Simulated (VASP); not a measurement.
SnO2:

```
CELL_PARAMETERS angstrom
5.17526 0.00000 0.00000
0.00000 5.17526 0.00000
0.00000 0.00000 5.17526
ATOMIC_POSITIONS crystal
Sn 0.00000 0.00000 0.00000
Sn 0.50000 0.00000 0.50000
Sn 0.50000 0.50000 0.00000
Sn 0.00000 0.50000 0.50000
O 0.66110 0.83890 0.16110
O 0.83890 0.16110 0.66110
O 0.16110 0.66110 0.83890
O 0.33890 0.33890 0.33890
O 0.66110 0.66110 0.66110
O 0.83890 0.33890 0.16110
O 0.16110 0.83890 0.33890
O 0.33890 0.16110 0.83890
```

| Property | Result |
| --- | --- |
| Program | VASP 6.6.1 |
| Task | relaxation of cell and atoms |
| Functional | PBE |
| Dispersion | D3(BJ) |
| Potentials or basis | VASP PAW PBE potentials, release 64 (Sn_d, O) |
| Cutoff | 600 eV |
| k mesh | 4 × 4 × 4 |
| Occupations | fermi-dirac, width 0.05 eV |
| Spin | no spin polarisation |

At the start: pressure -3.4 GPa; volume 11.55 Å³/atom.

**Question.** How do energy, volume and symmetry change on relaxing?

**Answer.** Over 10 steps the energy falls by 2.3 meV/atom and the volume is 11.34 Å³/atom (-1.8 %); space group Pa-3 (No. 205, to 0.1 Å) before and after.

The path:
| step | energy change (eV) | largest force (eV/Å) | pressure (GPa) | volume (Å³) |
| --- | --- | --- | --- | --- |
| 1 | 0.0000 | 0.0084 | -3.42 | 138.61 |
| 2 | 0.0015 | 0.0414 | 3.81 | 133.72 |
| 3 | -0.0269 | 0.0242 | -0.02 | 136.16 |
| 4 | -0.0269 | 0.0244 | 0.11 | 136.11 |
| 5 | -0.0270 | 0.0202 | -0.15 | 136.25 |
| 6 | -0.0270 | 0.0188 | -0.22 | 136.30 |
| 7 | -0.0271 | 0.0176 | -0.21 | 136.29 |
| 8 | -0.0274 | 0.0105 | -0.20 | 136.27 |
| 9 | -0.0276 | 0.0019 | -0.17 | 136.22 |
| 10 | -0.0276 | 0.0002 | 0.04 | 136.08 |

Final structure:
```yaml
crystal:
  lattice:
    - [5.14357, 0.00000, 0.00000]
    - [0.00000, 5.14357, 0.00000]
    - [0.00000, 0.00000, 5.14357]
  atoms:
    - { symbol: Sn, position: [0.00000, 0.00000, 0.00000] }
    - { symbol: Sn, position: [0.50000, 0.00000, 0.50000] }
    - { symbol: Sn, position: [0.50000, 0.50000, 0.00000] }
    - { symbol: Sn, position: [0.00000, 0.50000, 0.50000] }
    - { symbol: O, position: [0.66020, 0.83980, 0.16020] }
    - { symbol: O, position: [0.83980, 0.16020, 0.66020] }
    - { symbol: O, position: [0.16020, 0.66020, 0.83980] }
    - { symbol: O, position: [0.33980, 0.33980, 0.33980] }
    - { symbol: O, position: [0.66020, 0.66020, 0.66020] }
    - { symbol: O, position: [0.83980, 0.33980, 0.16020] }
    - { symbol: O, position: [0.16020, 0.83980, 0.33980] }
    - { symbol: O, position: [0.33980, 0.16020, 0.83980] }
```

Run time: the PBE+D3(BJ) cell relaxation behind this (12 atoms in its input) took 15 min on one MPI rank of Intel Xeon Platinum 8375C (Ice Lake). Launch command: `mpirun -np 1 vasp_std > vasp.out`. The host was shared, so the time is rough.
